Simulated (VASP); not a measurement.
Al2BiSb: single point with PBE

The system is Al2BiSb.

```
CELL_PARAMETERS angstrom
2.23922 1.29282 7.23460
-2.23922 1.29282 7.23460
0.00000 -2.58563 7.23460
ATOMIC_POSITIONS crystal
Sb 0.99955 0.99955 0.99955
Bi 0.49995 0.49995 0.49995
Al 0.62712 0.62712 0.62712
Al 0.12339 0.12339 0.12339
```

This cell differs from its parent crystal: biaxial xy strain +1.0%.

```
Program             : VASP 6.6.1
Task                : single point
Functional          : PBE
Potentials or basis : VASP PAW PBE potentials, release 64 (Sb, Bi_d, Al)
Cutoff              : 520 eV
k mesh              : 8 × 8 × 8
Occupations         : fermi-dirac, width 0.02 eV
Spin                : no spin polarisation
```

```
Pressure               : 0.4 GPa
Largest force          : 0.010 eV/Å
Band gap on the k mesh : 0.29 eV
```

Forces in eV/Å, atoms in the order of the input:
```
Sb   0.000  0.000 -0.010
Bi   0.000  0.000 -0.001
Al   0.000  0.000  0.005
Al   0.000  0.000  0.006
```

Stress tensor (GPa, compression positive):
```
0.12 0.00 0.00
0.00 0.12 0.00
0.00 0.00 0.87
```

Levels at points of the mesh, in eV from the valence-band top:
| k point | band 10 | band 11 | band 12 | band 13 | band 14 | band 15 | band 16 | band 17 |
| --- | --- | --- | --- | --- | --- | --- | --- | --- |
| (0.00, 0.00, 0.00) | -1.05 | 0.00 | 0.00 | 0.00 | 0.29 | 0.77 | 2.88 | 2.88 |
| (0.50, 0.00, 0.00) | -2.69 | -2.56 | -1.87 | -1.49 | 1.59 | 1.87 | 3.99 | 4.12 |
| (0.50, 0.50, 0.00) | -2.22 | -2.13 | -0.91 | -0.90 | 0.77 | 1.12 | 1.41 | 3.62 |
| (0.50, 0.50, 0.50) | -0.86 | -0.86 | -0.37 | -0.37 | 1.08 | 1.15 | 3.43 | 3.43 |

Wall time 4.1 min on 1 thread of Intel(R) Xeon(R) 6975P-C (Granite Rapids) (shared host), peak memory 0.58 GiB.

Caveat: the cell differs from its parent crystal (biaxial xy strain +1.0%); spin-orbit coupling is left out, which moves the levels of the heavy elements. A k mesh can miss the band edges.
